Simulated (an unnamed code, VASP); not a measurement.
**Two plane-wave programs on Ta4H3**

```
Ta H
1.0
    -2.27551    2.27551    3.82011
     2.27551   -2.27551    3.82011
     2.27551    2.27551   -3.82011
Ta H
4 3
Direct
  0.23776 0.23776 0.00000
  0.50000 0.00000 0.50000
  0.00000 0.50000 0.50000
  0.76224 0.76224 0.00000
  0.75000 0.25000 0.50000
  0.25000 0.75000 0.50000
  0.50000 0.50000 0.00000
```

Change from the starting cell: species swapped into the Hf4N3 type (I4/mmm, No. 139).

Alike in both runs: task relaxation of cell and atoms; functional PBE; k mesh 10 × 10 × 10; occupations gaussian, width 0.1 eV; no spin polarisation.

|  | VASP | unnamed code |
| --- | --- | --- |
| version | VASP 6.6.1 | unnamed code |
| potentials or method | VASP PAW PBE potentials, release 64 (Ta_pv, H) | scalar-relativistic, plane waves, PAW |
| plane-wave cutoff (eV) | 600 | 420 |
| valence electrons in the cell | 47 | 55 |

|  | VASP | unnamed code | unnamed code less VASP |
| --- | --- | --- | --- |
| gap on the k mesh at the Fermi level, each at its own relaxed structure (eV) | none | none | - |
| relaxed volume (Å³/atom) | 11.31 | 11.29 | -0.012 |
| relaxed length of the cell vector where the two differ most in proportion (Å) | 4.987 | 4.985 | -0.0021 |

A gap of «none» marks a metal or a gap that the smearing closes. VASP's potentials hold 47 valence electrons a cell and the unnamed code's 55, so a difference there can come from the potentials and not from the codes.

Neither program's run includes spin-orbit coupling.

Run times:

|  | VASP | unnamed code |
| --- | --- | --- |
| wall time | not given | 59 s |
| run on | 1 core | 1 thread |
| processor | Intel Xeon 8259CL | Intel Xeon Platinum 8488C (Sapphire Rapids) |
| launch command | `mpirun -np 1 vasp_std > vasp.out` | `dft run input.yaml --threads 1 --pin off --max-ram 2560MiB --backend cpu --events-out ev --progress --plain --runs-dir out` |

Each time is that of a single run on a host shared with other jobs, which can slow it. The unnamed code's time covers its whole relaxation, of 6 steps. The unnamed code was a development build.
